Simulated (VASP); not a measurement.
# Sn3GeO8 (Immm) in VASP: relaxation of cell and atoms with PBEsol

Aim: the relaxation of cell and atoms of Sn3GeO8 with PBEsol.

All numbers are computed with VASP 6.6.1; they aren't measurements. Logs are shortened: lines on timing, memory, paths and dates and some standing lists are left out, and cuts for length are marked.

### 1 The cell of the first run

Symmetry: Immm, No. 71, orthorhombic system. The conventional cell has a = 6.264 Å, b = 6.621 Å, c = 6.638 Å, α = 90.00°, β = 90.00°, γ = 90.00°. Within 2.5 Å of Ge (site symmetry mmm) lie 6 O at 1.92 to 1.97 Å. Sn (site symmetry mmm) has 6 O at 2.01 to 2.08 Å within 2.7 Å. Within 2.7 Å of Sn (site symmetry 2mm) lie 6 O at 2.03 to 2.08 Å. O (site symmetry m2m) has 1 Ge at 1.97 Å and 2 Sn at 2.07 Å and 5 O at 2.68 to 2.75 Å within 2.8 Å. O (site symmetry m2m) has 3 Sn at 2.01 to 2.03 Å and 1 O at 2.61 Å within 2.7 Å. Within 2.5 Å of O (site symmetry m) lie 1 Ge at 1.92 Å and 2 Sn at 2.08 Å and 1 O at 2.49 Å.

### 2 Relaxation of cell and atoms, PBEsol

Contents of INCAR:

```
SYSTEM = Sn3GeO8
  PREC = Accurate
  ENCUT = 600
  EDIFF = 1E-7
  ISMEAR = 0
  SIGMA = 0.02
  LREAL = .False.
  LASPH = .True.
  NELM = 120
  ALGO = Normal
  ISIF = 3
  LWAVE = .False.
  LCHARG = .False.
  GGA = PS
  IBRION = 2
  NSW = 100
  EDIFFG = -0.005
  GGA_COMPAT = .False.
  NELMIN = 4
  KPAR = 4
```

Contents of KPOINTS:

```
Automatic mesh
0
Gamma
  6 6 6
  0 0 0
```

Contents of POSCAR:

```
Sn3GeO8
1.0
   -0.0060471611      4.6876782837     -3.1320450670
    0.0060471611     -4.6876782837     -3.1320450670
   -4.6876782837      0.0060471611      3.1320450670
Ge Sn O
1 3 8
Direct
    0.5000000000      0.5000000000      0.0000000000
    0.0000000000      0.0000000000      0.0000000000
    0.2494231353      0.7494231353      0.5000000000
    0.7505768647      0.2505768647      0.5000000000
    0.5000000000      0.2027285970      0.7027285970
    0.0000000000      0.6968008962      0.6968008962
    0.5456390615      0.7329315979      0.8127074637
    0.0797758658      0.2670684021      0.8127074637
    0.5000000000      0.7972714030      0.2972714030
    0.0000000000      0.3031991038      0.3031991038
    0.9202241342      0.7329315979      0.1872925363
    0.4543609385      0.2670684021      0.1872925363
```

Potentials or basis: VASP PAW PBE potentials, release 64 (Ge_d, Sn_d, O).

Started as:

```bash
$ cat potpaw_PBE.64/Ge_d/POTCAR potpaw_PBE.64/Sn_d/POTCAR potpaw_PBE.64/O/POTCAR > POTCAR
$ mpirun -np 4 vasp_std > vasp.out
```

OUTCAR:

```text
SYSTEM = Sn3GeO8
   PREC = Accurate
   ENCUT = 600
   EDIFF = 1E-7
   ISMEAR = 0
   LREAL = .False.
   LASPH = .True.
   NELM = 120
   ISIF = 3
   GGA = PS
   IBRION = 2
   NSW = 100
   EDIFFG = -0.005
   NELMIN = 4

 ion  position               nearest neighbor table
   1  0.500  0.500  0.000-   7 1.92  12 1.92  11 1.92   8 1.92   5 1.97   9 1.97   2 3.13   2 3.13

   2  0.000  0.000  0.000-   6 2.01  10 2.01   8 2.08  11 2.08   7 2.08  12 2.08   1 3.13   1 3.13
                             4 3.66   3 3.66   4 3.66   3 3.66   4 3.67   4 3.67   3 3.67   3 3.67
   3  0.249  0.749  0.500-   6 2.03  10 2.03   9 2.07   5 2.07   7 2.08  11 2.08   4 3.12   4 3.14
                             2 3.66   2 3.66   2 3.67   2 3.67
   4  0.751  0.251  0.500-   6 2.03  10 2.03   9 2.07   5 2.07  12 2.08   8 2.08   3 3.12   3 3.14
                             2 3.66   2 3.66   2 3.67   2 3.67
   5  0.500  0.203  0.703-   1 1.97   3 2.07   4 2.07
   6  0.000  0.697  0.697-   2 2.01   3 2.03   4 2.03
   7  0.546  0.733  0.813-   1 1.92   3 2.08   2 2.08
   8  0.080  0.267  0.813-   1 1.92   4 2.08   2 2.08
   9  0.500  0.797  0.297-   1 1.97   3 2.07   4 2.07
  10  0.000  0.303  0.303-   2 2.01   3 2.03   4 2.03
  11  0.920  0.733  0.187-   1 1.92   3 2.08   2 2.08
  12  0.454  0.267  0.187-   1 1.92   4 2.08   2 2.08

  LATTYP: Found a body centered orthorhombic cell.
 ALAT       =     6.2640901340
 B/A-ratio  =     1.0569493871
 C/A-ratio  =     1.0596798641

  Lattice vectors:

 A1 = (   0.0060471611,  -4.6876782837,  -3.1320450670)
 A2 = (   4.6876782837,  -0.0060471611,   3.1320450670)
 A3 = (  -4.6876782837,   0.0060471611,   3.1320450670)

Analysis of symmetry for initial positions (statically):
=====================================================================
 Subroutine PRICEL returns:
 Original cell was already a primitive cell.

 Routine SETGRP: Setting up the symmetry group for a
 body centered orthorhombic supercell.

 Subroutine GETGRP returns: Found  8 space group operations
 (whereof  8 operations were pure point group operations)
 out of a pool of  8 trial point group operations.

The static configuration has the point symmetry D_2h.

Analysis of symmetry for dynamics (positions and initial velocities):
=====================================================================
 Subroutine PRICEL returns:
 Original cell was already a primitive cell.

 Routine SETGRP: Setting up the symmetry group for a
 body centered orthorhombic supercell.

[... 133 lines left out ...]
   TEBEG  =    0.0;   TEEND  =   0.0 temperature during run
   PSTRESS=    0.0 pullay stress
   NELECT =     104.0000    total number of electrons
   NUPDOWN=      -1.0000    fix difference up-down
   EMIN   =  10.00;   EMAX   =-10.00  energy-range for DOS
   EFERMI =   0.00;   METHOD = LEGACY
   ISMEAR =     0;   SIGMA  =   0.02  broadening in eV -4-tet -1-fermi 0-gaus
   EFERMI_NEDOS =   21; number of points for ismear=-14 and -15
   IALGO  =     38    algorithm
   IMIX   =      4    mixing-type and parameters
     AMIX     =   0.40;   BMIX     =  1.00
     AMIX_MAG =   1.60;   BMIX_MAG =  1.00
  volume/ion in A,a.u.               =      11.47        77.41
  Fermi-wavevector in a.u.,A,eV,Ry     =   1.491060  2.817694 30.249269  2.223259
  Thomas-Fermi vector in A             =   2.603763
   LORBIT       =      0    0 simple, 1 ext, 2 COOP (PROOUT), +10 PAW based schemes
   GGA     = PS    functional components
   LHFCALC =     F    Hartree Fock is set to
   AEXX    =    0.0000 exact exchange contribution
   IVDW    =     0    specifies the selected vdW correction
   LEPSILON=     F    determine dielectric tensor
   LRPA    =     F    only Hartree local field effects (RPA)
 conjugate gradient relaxation of ions
 non-spin polarized calculation
 Gauss-broadening in eV      SIGMA  =   0.02
  energy-cutoff  :      600.00
  volume of cell :      137.65
 maximum number of plane-waves:      4618
 NGX is ok and might be reduce to    48
   NGX = 23   NGY = 23   NGZ = 23

--------------------------------------- Ionic step        1  -------------------------------------------

 number of electron     103.9999998 magnetization

 Free energy of the ion-electron system (eV)
  ---------------------------------------------------
  ext. energy  EPLUGINS =         0.00000000
  ---------------------------------------------------
  free energy    TOTEN  =       -79.72349621 eV

  energy without entropy =      -79.72349621  energy(sigma->0) =      -79.72349621

------------------------ aborting loop because EDIFF is reached ----------------------------------------

  FORCE on cell =-STRESS in cart. coord.  units (eV):
  Direction    XX          YY          ZZ          XY          YZ          ZX
  --------------------------------------------------------------------------------------
  -------------------------------------------------------------------------------------
  Total        0.4466553      0.4466553      0.5760704      0.0193569     -0.0000000      0.0000000
  in kB        5.1988848      5.1988848      6.7052242      0.2253068     -0.0000000      0.0000000
  external PRESSURE =       5.7009979 kB  Pullay stress =       0.0000000 kB
[... 355 lines left out ...]
--------------------------------------- Ionic step        9  -------------------------------------------

 number of electron     103.9999997 magnetization

 Free energy of the ion-electron system (eV)
  ---------------------------------------------------
  ext. energy  EPLUGINS =         0.00000000
  ---------------------------------------------------
  free energy    TOTEN  =       -79.72435756 eV

  energy without entropy =      -79.72435756  energy(sigma->0) =      -79.72435756

 E-fermi :   5.8764     XC(G=0): -11.6252

 val. band max:        5.7417902341   @ k =   0.0000   0.0000   0.0000
 cond. band min:       6.6370778999   @ k =   0.0000   0.0000   0.0000
 fundamental gap:      0.8952876657
 Fermi energy:         5.8764055466

 k-point     1 :       0.0000    0.0000    0.0000
  band No.  band energies     occupation
      1     -18.1936      2.00000
      2     -18.1921      2.00000
      3     -18.0053      2.00000
      4     -18.0038      2.00000
      5     -17.9981      2.00000
      6     -15.3144      2.00000
[... 1549 lines left out ...]
     61      14.6823      0.00000
     62      15.0310      0.00000

 [... further k-points ...]

------------------------ aborting loop because EDIFF is reached ----------------------------------------

  FORCE on cell =-STRESS in cart. coord.  units (eV):
  Direction    XX          YY          ZZ          XY          YZ          ZX
  --------------------------------------------------------------------------------------
  -------------------------------------------------------------------------------------
  Total       -0.0044217     -0.0044217     -0.0079050      0.0012943     -0.0000000      0.0000000
  in kB       -0.0513210     -0.0513210     -0.0917515      0.0150226     -0.0000000      0.0000000
  external PRESSURE =      -0.0647978 kB  Pullay stress =       0.0000000 kB
[... 27 lines left out ...]
  FREE ENERGIE OF THE ION-ELECTRON SYSTEM (eV)
  ---------------------------------------------------
  free  energy   TOTEN  =       -79.7243575618 eV

  energy  without entropy=      -79.7243575618  energy(sigma->0) =      -79.72435756

 reached required accuracy - stopping structural energy minimisation
```

It took 7.3 min on 4 MPI ranks of Intel Xeon 6975P-C (Granite Rapids), shared host; peak memory 0.6 GiB.

Results:

| Quantity | Value |
| --- | --- |
| Free energy | -79.7244 eV |
| Relaxed volume | 11.50 Å³/atom |
| Relaxed cell | a = 5.643 Å, b = 5.643 Å, c = 5.643 Å, α = 108.07°, β = 107.87°, γ = 112.51° |
| Space group after relaxing (to 0.1 Å) | Immm (No. 71) |
| Energy gained by relaxing | 0.1 meV/atom |
| Ionic steps | 9 |
| Pressure after relaxing | 0.0 GPa |
| Band gap on the k mesh | 0.90 eV |

The path:
| step | energy change (eV) | largest force (eV/Å) | pressure (GPa) | volume (Å³) |
| --- | --- | --- | --- | --- |
| 1 | 0.0000 | 0.0343 | 0.57 | 137.65 |
| 2 | 0.0003 | 0.0611 | -0.66 | 138.46 |
| 3 | -0.0008 | 0.0229 | 0.00 | 138.02 |
| 4 | -0.0008 | 0.0226 | -0.02 | 138.02 |
| 5 | -0.0008 | 0.0117 | -0.01 | 138.04 |
| 6 | -0.0008 | 0.0119 | -0.01 | 138.04 |
| 7 | -0.0009 | 0.0118 | 0.02 | 138.03 |
| 8 | -0.0009 | 0.0051 | 0.01 | 138.03 |
| 9 | -0.0009 | 0.0011 | -0.01 | 138.04 |

Final structure:
```
Ge Sn O
1.0
    -0.00558    4.69241   -3.13457
     0.00558   -4.69241   -3.13457
    -4.69241    0.00558    3.13457
Ge Sn O
1 3 8
Cartesian
  0.0000 0.0000 -3.1346
  0.0000 0.0000 0.0000
  -2.3434 -2.3434 -1.5641
  -2.3490 2.3490 -1.5705
  -3.2986 1.3994 0.0000
  -3.2663 -3.2663 0.0000
  -3.8132 -0.8737 -1.4583
  -3.8132 -0.8737 1.4583
  -1.3938 -1.3938 -3.1346
  -1.4205 -1.4205 0.0000
  -0.8793 0.8793 -4.5928
  -0.8793 0.8793 -1.6763
```

Levels at points of the mesh, in eV from the valence-band top:
```csv
k point,band 49,band 50,band 51,band 52,band 53,band 54,band 55,band 56
"(0.00, 0.00, 0.00)",-0.79,-0.78,-0.77,0.00,0.90,4.31,4.57,5.69
"(0.50, 0.00, 0.00)",-0.87,-0.83,-0.54,-0.52,4.06,4.39,5.80,5.95
"(0.00, 0.50, 0.00)",-1.08,-0.90,-0.57,-0.52,4.21,4.25,5.70,5.95
"(0.50, 0.50, 0.00)",-1.02,-0.71,-0.68,-0.66,4.03,4.16,6.00,6.06
"(0.50, 0.50, 0.50)",-1.38,-1.21,-1.17,-0.83,4.30,4.51,5.79,5.83
```

Caveat: the PAW data sets were made with another functional, which shifts forces and pressure a little; spin-orbit coupling is left out, which moves the levels of the heavy elements.
